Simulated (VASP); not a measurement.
GaAs: elastic constants with LDA

Crystal: GaAs.

```xyz
2
Lattice="0.0000 2.7891 2.7891 2.7891 0.0000 2.7891 2.7891 2.7891 0.0000" Properties=species:S:1:pos:R:3 pbc="T T T"
Ga    0.0000    0.0000    0.0000
As    4.1837    4.1837    4.1837
```

```
Program                   : VASP 6.6.1
Task                      : elastic constants
Functional                : LDA
Potentials or basis       : VASP PAW LDA potentials, release 64 (Ga_d, As)
Cutoff                    : 600 eV
k mesh                    : 8 × 8 × 8
Occupations               : gaussian, width 0.01 eV
Spin                      : no spin polarisation
Dipole correction         : no
Ions in elastic constants : relaxed
Further INCAR settings    : ALGO = Normal; EDIFF = 1e-08; IBRION = 6; POTIM = 0.015; NSW = 1; ISIF = 3
```

```yaml
Elastic_constants_C11_C12_C44: 123, 59, 60 GPa
Voigt_bulk_modulus: 81 GPa
Highest_phonon_frequency_at_Γ_LO-TO_splitting_left_out: 275 cm⁻¹
```

Phonon frequencies in cm⁻¹ (negative: imaginary):
```tsv
q point	frequencies
(0.000, 0.000, 0.000)	0 0 0 275 275 275
```

Elastic tensor in Voigt notation (GPa, in the Cartesian axes of the cell as first typed):
```
123  59  59   0   0   0
 59 123  59   0   0   0
 59  59 123   0   0   0
  0   0   0  60   0   0
  0   0   0   0  60   0
  0   0   0   0   0  60
```

Clamped-ion elastic tensor (GPa):
```
123  59  59   0   0   0
 59 123  59   0   0   0
 59  59 123   0   0   0
  0   0   0  85   0   0
  0   0   0   0  85   0
  0   0   0   0   0  85
```

Wall time 14 min on 1 thread of Intel Xeon 8259CL (shared host), peak memory 0.32 GiB.

On the elastic constants: the cell is under a pressure of 1.3 GPa, the mean of the first three numbers on the first "in kB" line of OUTCAR. With IBRION = 6, VASP's tables follow a convention in which the nine constants of the upper-left block (C11, C12, …, C33) lack the cell's pressure, while stability, moduli and sound speeds follow from the slopes of stress against strain, which include it. So 1.3 GPa was added to those nine, and the others, such as C44, are unchanged. That makes C11 123 GPa in place of 122, and the Voigt bulk modulus 81 GPa in place of 79.

Caveat: the cell is under stress, which shifts elastic constants.
